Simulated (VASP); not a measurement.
# Si5PdW in VASP: further runs

Runs on Si5PdW. Level: PBE. Tasks: single point, relaxation of cell and atoms.

Everything below comes from runs of VASP 6.6.1. Logs are shortened: lines on timing, memory, paths and dates and some standing lists are left out, and cuts for length are marked.

**1. The cell of the first run**

Symmetry: P4/mmm, No. 123, tetragonal system. The conventional cell has a = 4.322 Å, b = 4.322 Å, c = 5.919 Å, α = 90.00°, β = 90.00°, γ = 90.00°. Si (site symmetry 2mm) has 2 W at 2.54 Å and 8 Si at 2.66 to 3.26 Å and 2 Pd at 2.71 Å within 3.3 Å. Within 3.6 Å of Si (site symmetry 4/mmm) lie 8 Si at 2.71 Å and 4 Pd at 3.06 Å. Within 3.6 Å of Pd (site symmetry 4/mmm) lie 12 Si at 2.71 to 3.06 Å and 2 W at 2.96 Å. W (site symmetry 4/mmm) has 8 Si at 2.54 Å and 2 Pd at 2.96 Å within 3.3 Å.

**2. Single point, PBE, collinear spin**

The input, INCAR:

```
  ALGO = Normal
  EDIFF = 1E-6
  ENCUT = 520
  GGA = PE
  ISIF = 2
  ISMEAR = 0
  ISPIN = 2
  LASPH = True
  LCHARG = True
  LELF = True
  LMAXMIX = 4
  LORBIT = 11
  LREAL = False
  LVHAR = True
  LWAVE = False
  MAGMOM = 0 0 0 0 0 1 0
  NBANDS = 35
  NELM = 150
  PREC = Accurate
  SIGMA = 0.1
```

The input, KPOINTS:

```
k-points
0
Gamma
  4 4 4
```

The input, POSCAR:

```
Si5PdW
1.0
    4.3221756914      0.0000000000      0.0000000000
    0.0000000000      4.3221756914      0.0000000000
    0.0000000000      0.0000000000      5.9189413029
Si Pd W
5 1 1
Direct
    0.0000000000      0.5000000000      0.7243859818
    0.5000000000      0.0000000000      0.7243859818
    0.0000000000      0.5000000000      0.2756140182
    0.5000000000      0.0000000000      0.2756140182
    0.5000000000      0.5000000000      0.0000000000
    0.0000000000      0.0000000000      0.0000000000
    0.0000000000      0.0000000000      0.5000000000
```

Potentials or basis: VASP PAW PBE potentials, release 64 (Si, Pd, W_sv).

Command:

```sh
cat potpaw_PBE.64/Si/POTCAR potpaw_PBE.64/Pd/POTCAR potpaw_PBE.64/W_sv/POTCAR > POTCAR
mpirun -np 1 vasp_std > vasp.out
```

OUTCAR:

```text
EDIFF = 1E-6
   ENCUT = 520
   GGA = PE
   ISIF = 2
   ISMEAR = 0
   ISPIN = 2
   LASPH = True
   LORBIT = 11
   LREAL = False
   NELM = 150
   PREC = Accurate

 ion  position               nearest neighbor table
   1  0.000  0.500  0.724-   7 2.54   7 2.54   3 2.66   5 2.71   6 2.71   6 2.71   5 2.71   2 3.06
                             2 3.06   2 3.06   2 3.06
   2  0.500  0.000  0.724-   7 2.54   7 2.54   4 2.66   5 2.71   5 2.71   6 2.71   6 2.71   1 3.06
                             1 3.06   1 3.06   1 3.06
   3  0.000  0.500  0.276-   7 2.54   7 2.54   1 2.66   5 2.71   6 2.71   6 2.71   5 2.71   4 3.06
                             4 3.06   4 3.06   4 3.06
   4  0.500  0.000  0.276-   7 2.54   7 2.54   2 2.66   5 2.71   5 2.71   6 2.71   6 2.71   3 3.06
                             3 3.06   3 3.06   3 3.06
   5  0.500  0.500  0.000-   1 2.71   2 2.71   3 2.71   4 2.71   2 2.71   4 2.71   1 2.71   3 2.71
                             6 3.06   6 3.06   6 3.06   6 3.06
   6  0.000  0.000  0.000-   1 2.71   2 2.71   3 2.71   4 2.71   1 2.71   3 2.71   2 2.71   4 2.71
                             7 2.96   7 2.96   5 3.06   5 3.06   5 3.06   5 3.06
   7  0.000  0.000  0.500-   1 2.54   2 2.54   3 2.54   4 2.54   1 2.54   3 2.54   2 2.54   4 2.54
                             6 2.96   6 2.96

  LATTYP: Found a simple tetragonal cell.
 ALAT       =     4.3221756914
 C/A-ratio  =     1.3694356096

  Lattice vectors:

 A1 = (   4.3221756914,   0.0000000000,   0.0000000000)
 A2 = (   0.0000000000,   4.3221756914,   0.0000000000)
 A3 = (   0.0000000000,   0.0000000000,   5.9189413029)

Analysis of symmetry for initial positions (statically):
=====================================================================
 Subroutine PRICEL returns:
 Original cell was already a primitive cell.

 Routine SETGRP: Setting up the symmetry group for a
 simple tetragonal supercell.

 Subroutine GETGRP returns: Found 16 space group operations
 (whereof 16 operations were pure point group operations)
 out of a pool of 16 trial point group operations.

The static configuration has the point symmetry D_4h.

Analysis of symmetry for dynamics (positions and initial velocities):
=====================================================================
 Subroutine PRICEL returns:
 Original cell was already a primitive cell.

 Routine SETGRP: Setting up the symmetry group for a
 simple tetragonal supercell.

 Subroutine GETGRP returns: Found 16 space group operations
 (whereof 16 operations were pure point group operations)
 out of a pool of 16 trial point group operations.

The dynamic configuration has the point symmetry D_4h.

Analysis of structural, dynamic, and magnetic symmetry:
=====================================================================
 Subroutine PRICEL returns:
 Original cell was already a primitive cell.

 Routine SETGRP: Setting up the symmetry group for a
 simple tetragonal supercell.

 Subroutine GETGRP returns: Found 16 space group operations
 (whereof 16 operations were pure point group operations)
 out of a pool of 16 trial point group operations.

The overall configuration has the point symmetry D_4h.

 Subroutine INISYM returns: Found 16 space group operations
 (whereof 16 operations are pure point group operations),
 and found     1 'primitive' translations

----------------------------------------------------------------------------------------

                                     Primitive cell

  volume of cell :     110.5729

  direct lattice vectors                    reciprocal lattice vectors
     4.322175691  0.000000000  0.000000000     0.231364959  0.000000000  0.000000000
     0.000000000  4.322175691  0.000000000     0.000000000  0.231364959  0.000000000
     0.000000000  0.000000000  5.918941303     0.000000000  0.000000000  0.168949133

  length of vectors
     4.322175691  4.322175691  5.918941303     0.231364959  0.231364959  0.168949133

  position of ions in fractional coordinates (direct lattice)
[... 63 lines left out ...]
  0.500000  0.500000  0.500000      1.000000
   k-points           NKPTS =     18   k-points in BZ     NKDIM =     18   number of bands    NBANDS=     35
   number of dos      NEDOS =    301   number of ions     NIONS =      7
   total plane-waves  NPLWV =  49152
   dimension x,y,z NGX =    32 NGY =   32 NGZ =   48
   dimension x,y,z NGXF=    64 NGYF=   64 NGZF=   96
   ions per type =               5   1   1
   NGX,Y,Z   is equivalent  to a cutoff of  12.31, 12.31, 13.48 a.u.
   NGXF,Y,Z  is equivalent  to a cutoff of  24.62, 24.62, 26.96 a.u.
 SYSTEM =  unknown system
   PREC   = accura    normal or accurate (medium, high low for compatibility)
   ISTART =      0    job   : 0-new  1-cont  2-samecut
   ICHARG =      2    charge: 1-file 2-atom 10-const
   ISPIN  =      2    spin polarized calculation?
   LNONCOLLINEAR =      F non collinear calculations
   LSORBIT =      F    spin-orbit coupling
   LASPH  =      T    aspherical Exc in radial PAW
   ENCUT  =  520.0 eV  38.22 Ry    6.18 a.u.   8.04  8.04 11.01*2*pi/ulx,y,z
   NELM   =    150;   NELMIN=  2; NELMDL= -5     # of ELM steps
   EDIFF  = 0.1E-05   stopping-criterion for ELM
   LREAL  =      F    real-space projection
   EDIFFG = 0.1E-04   stopping-criterion for IOM
   NSW    =      0    number of steps for IOM
   IBRION =     -1    ionic relax: 0-MD 1-quasi-New 2-CG
   NFREE  =      0    steps in history (QN), initial steepest desc. (CG)
   ISIF   =      2    stress and relaxation
   ISYM   =      2    0-nonsym 1-usesym 2-fastsym
   POTIM  = 0.5000    time-step for ionic-motion
   TEBEG  =    0.0;   TEEND  =   0.0 temperature during run
   PSTRESS=    0.0 pullay stress
   NELECT =      44.0000    total number of electrons
   NUPDOWN=      -1.0000    fix difference up-down
   EMIN   =  10.00;   EMAX   =-10.00  energy-range for DOS
   EFERMI =   0.00;   METHOD = LEGACY
   ISMEAR =     0;   SIGMA  =   0.10  broadening in eV -4-tet -1-fermi 0-gaus
   EFERMI_NEDOS =   21; number of points for ismear=-14 and -15
   IALGO  =     38    algorithm
   IMIX   =      4    mixing-type and parameters
     AMIX     =   0.40;   BMIX     =  1.00
     AMIX_MAG =   1.60;   BMIX_MAG =  1.00
  volume/ion in A,a.u.               =      15.80       106.60
  Fermi-wavevector in a.u.,A,eV,Ry     =   1.204138  2.275490 19.727730  1.449947
  Thomas-Fermi vector in A             =   2.339871
   LORBIT       =     11    0 simple, 1 ext, 2 COOP (PROOUT), +10 PAW based schemes
   GGA     = PE    functional components
   LHFCALC =     F    Hartree Fock is set to
   AEXX    =    0.0000 exact exchange contribution
   IVDW    =     0    specifies the selected vdW correction
   LEPSILON=     F    determine dielectric tensor
   LRPA    =     F    only Hartree local field effects (RPA)
 spin polarized calculation
 Gauss-broadening in eV      SIGMA  =   0.10
  energy-cutoff  :      520.00
  volume of cell :      110.57
 maximum number of plane-waves:      3028
   NGX = 17   NGY = 17   NGZ = 23

 number of electron      44.0000001 magnetization       0.0000111

 number of electron      44.0000001 magnetization      -0.0000249

 Free energy of the ion-electron system (eV)
  ---------------------------------------------------
  ext. energy  EPLUGINS =         0.00000000
  ---------------------------------------------------
  free energy    TOTEN  =       -43.33727713 eV

  energy without entropy =      -43.31788818  energy(sigma->0) =      -43.32758265

 E-fermi :   9.4016     XC(G=0): -11.3943

 val. band max:        9.3953720184   @ k =   0.2500   0.2500   0.2500
 cond. band min:       9.4270123095   @ k =   0.2500   0.0000   0.5000
 fundamental gap:      0.0316402911
 Fermi energy:         9.4016484296

 spin component 1

 k-point     1 :       0.0000    0.0000    0.0000
  band No.  band energies     occupation
      1     -63.9735      1.00000
      2     -28.4380      1.00000
      3     -28.2559      1.00000
      4     -28.2559      1.00000
      5      -3.3826      1.00000
      6       0.4542      1.00000
[... 655 lines left out ...]
     33      15.3843      0.00000
     34      15.3843      0.00000
 Fermi energy:         9.4016484296

 spin component 2

 k-point     1 :       0.0000    0.0000    0.0000
  band No.  band energies     occupation
      1     -63.9735      1.00000
      2     -28.4380      1.00000
      3     -28.2559      1.00000
      4     -28.2559      1.00000
      5      -3.3826      1.00000
      6       0.4542      1.00000
[... 655 lines left out ...]
     33      15.3843      0.00000
     34      15.3843      0.00000
 [bands above 34 left out]

------------------------ aborting loop because EDIFF is reached ----------------------------------------

  FORCE on cell =-STRESS in cart. coord.  units (eV):
  Direction    XX          YY          ZZ          XY          YZ          ZX
  --------------------------------------------------------------------------------------
  -------------------------------------------------------------------------------------
  Total        0.2996954      0.2996954     -0.5738313      0.0000000     -0.0000000      0.0000000
  in kB        4.3425196      4.3425196     -8.3146872      0.0000000     -0.0000000      0.0000000
  external PRESSURE =       0.1234506 kB  Pullay stress =       0.0000000 kB

 VOLUME and BASIS-vectors are now :
 -----------------------------------------------------------------------------
  energy-cutoff  :      520.00
  volume of cell :      110.57
      direct lattice vectors                 reciprocal lattice vectors
     4.322175691  0.000000000  0.000000000     0.231364959  0.000000000  0.000000000
     0.000000000  4.322175691  0.000000000     0.000000000  0.231364959  0.000000000
     0.000000000  0.000000000  5.918941303     0.000000000  0.000000000  0.168949133

 POSITION                                       TOTAL-FORCE (eV/Angst)
 -----------------------------------------------------------------------------------
      0.00000      2.16109      4.28760         0.000000      0.000000     -0.044642
      2.16109      0.00000      4.28760        -0.000000     -0.000000     -0.044642
      0.00000      2.16109      1.63134        -0.000000      0.000000      0.044642
      2.16109      0.00000      1.63134         0.000000     -0.000000      0.044642
      2.16109      2.16109      0.00000         0.000000     -0.000000      0.000000
      0.00000      0.00000      0.00000         0.000000     -0.000000      0.000000
      0.00000      0.00000      2.95947         0.000000     -0.000000      0.000000
 -----------------------------------------------------------------------------------
    total drift:                               -0.000000      0.000000      0.000000

  FREE ENERGIE OF THE ION-ELECTRON SYSTEM (eV)
  ---------------------------------------------------
  free  energy   TOTEN  =       -43.3372771304 eV

  energy  without entropy=      -43.3178881760  energy(sigma->0) =      -43.32758265

 total charge

# of ion       s       p       d       tot
------------------------------------------
    1        0.800   0.754   0.000   1.554
    2        0.800   0.754   0.000   1.554
    3        0.800   0.754   0.000   1.554
    4        0.800   0.754   0.000   1.554
    5        0.826   0.742   0.000   1.568
    6        0.434   0.509   8.604   9.548
    7        2.364   6.289   3.646  12.299
--------------------------------------------------
tot          6.822  10.557  12.250  29.629

 magnetization (x)

# of ion       s       p       d       tot
------------------------------------------
    1       -0.000  -0.000   0.000  -0.000
    2       -0.000  -0.000   0.000  -0.000
    3       -0.000  -0.000   0.000  -0.000
    4       -0.000  -0.000   0.000  -0.000
    5       -0.000  -0.000   0.000  -0.000
    6       -0.000  -0.000  -0.000  -0.000
    7        0.000   0.000   0.000   0.000
--------------------------------------------------
tot         -0.000  -0.000  -0.000  -0.000
```

It took 58 s on 1 thread of Intel Xeon 6975P-C (Granite Rapids), shared host; peak memory 0.31 GiB.

What came out:

```yaml
Free_energy: -43.3373 eV
Pressure: 0.0 GPa
Largest_force: 0.045 eV/Å
Band_gap_on_the_k_mesh: zero (filled and empty bands overlap)
Net_moment: 0.00 μB per cell
Valence_electrons_inside_the_program's_atomic_spheres: Si 1.55, 1.57 (each value once); Pd 9.55; W 12.30
```

Forces in eV/Å, atoms in the order of the input:
```
Si   0.000  0.000 -0.045
Si   0.000  0.000 -0.045
Si   0.000  0.000  0.045
Si   0.000  0.000  0.045
Si   0.000  0.000  0.000
Pd   0.000  0.000  0.000
W    0.000  0.000  0.000
```

Levels at points of the mesh, in eV from the Fermi level:
Spin up:
```
           k point  band 18  band 19  band 20  band 21  band 22  band 23  band 24  band 25  band 26  band 27
(0.00, 0.00, 0.00)    -1.72    -1.72    -0.57    -0.03     0.40     0.40     0.54     1.77     1.77     2.11
(0.50, 0.00, 0.00)    -2.13    -2.04    -1.51    -1.37    -0.08     0.26     0.60     0.97     1.33     2.04
(0.50, 0.50, 0.00)    -2.50    -2.50    -2.40    -1.74    -1.65     0.96     0.96     3.12     3.39     3.86
(0.00, 0.00, 0.50)    -1.44    -1.44    -1.38    -1.32    -1.32    -0.77    -0.67     0.21     3.22     3.22
(0.50, 0.00, 0.50)    -2.34    -1.92    -1.55    -0.83     0.06     0.32     0.42     0.92     1.10     2.40
(0.50, 0.50, 0.50)    -2.61    -2.61    -1.89    -0.87    -0.56     0.63     0.63     1.12     4.49     4.57
```
Spin down:
| k point | band 20 | band 21 | band 22 | band 23 | band 24 | band 25 |
| --- | --- | --- | --- | --- | --- | --- |
| (0.00, 0.00, 0.00) | -0.57 | -0.03 | 0.40 | 0.40 | 0.54 | 1.77 |
| (0.50, 0.00, 0.00) | -1.51 | -1.37 | -0.08 | 0.26 | 0.60 | 0.97 |
| (0.50, 0.50, 0.00) | -2.40 | -1.74 | -1.65 | 0.96 | 0.96 | 3.12 |
| (0.00, 0.00, 0.50) | -1.38 | -1.32 | -1.32 | -0.77 | -0.67 | 0.21 |
| (0.50, 0.00, 0.50) | -1.55 | -0.83 | 0.06 | 0.32 | 0.42 | 0.92 |
| (0.50, 0.50, 0.50) | -1.89 | -0.87 | -0.56 | 0.63 | 0.63 | 1.12 |

Caveat: the k points lie up to 0.36 Å⁻¹ apart, too coarse for converged energies and pressures of a metal; spin-orbit coupling is left out, which moves the levels of the heavy elements.

[end of part 1 of 3]

The gap in the log of VASP goes by the Fermi energy; the results here count the filled bands.